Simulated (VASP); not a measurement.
# WS2: single point with PBE+D3(BJ)

The system is WS2.

```
W S
1.0
     1.55314    0.89670    6.23897
    -1.55314    0.89670    6.23897
     0.00000   -1.79341    6.23897
W S
1 2
Cartesian
  0.0000 0.0000 18.7047
  0.0000 0.0000 14.0897
  0.0000 0.0000 10.8404
```

This cell differs from its parent crystal: ratio of the length along z to the lengths across it x 1.05, volume and fractional coordinates fixed.

- Program: VASP 6.6.1
- Task: single point
- Functional: PBE
- Dispersion: D3(BJ)
- Potentials or basis: VASP PAW PBE potentials, release 64 (W_sv, S)
- Cutoff: 520 eV
- k mesh: 12 × 12 × 12
- Occupations: gaussian, width 0.05 eV
- Spin: no spin polarisation
- Dipole correction: no
- Further INCAR settings: ALGO = Normal; EDIFF = 1e-06; NBANDS = 20

```
Pressure                   : -0.5 GPa
Largest force              : 0.600 eV/Å
Band gap on the k mesh     : 1.07 eV (least direct gap 2.25 eV)
Dispersion energy per atom : -0.436 eV
```

Forces in eV/Å, atoms in the order of the input:
```
W    0.000  0.000 -0.001
S    0.000  0.000 -0.598
S    0.000  0.000  0.600
```

Stress tensor (GPa, compression positive):
```
 2.70  0.00  0.00
 0.00  2.70  0.00
 0.00  0.00 -6.83
```

Levels at points of the mesh, in eV from the valence-band top:
```tsv
k point	band 9	band 10	band 11	band 12	band 13	band 14	band 15	band 16	band 17	band 18
(0.00, 0.00, 0.00)	-2.86	-1.65	-1.65	-1.49	-1.33	2.64	2.64	2.77	2.77	5.35
(0.50, 0.00, 0.00)	-5.04	-3.61	-2.52	-1.50	-1.24	2.83	2.92	4.00	4.04	4.95
(0.50, 0.50, 0.00)	-4.72	-3.52	-3.14	-1.47	-1.29	2.88	3.06	3.55	4.56	5.40
(0.50, 0.50, 0.50)	-2.88	-2.88	-1.61	-1.61	0.00	2.60	2.60	2.76	2.76	5.61
```

Run time: 6.7 min on 1 thread of AMD EPYC 9R45 96-Core Processor (Zen 5), with other jobs on the host, peak memory 0.42 GiB.

Caveat: the stress differs along the axes, from -7 to 3 GPa; spin-orbit coupling is left out, which moves the levels of the heavy elements. A k mesh can miss the band edges.
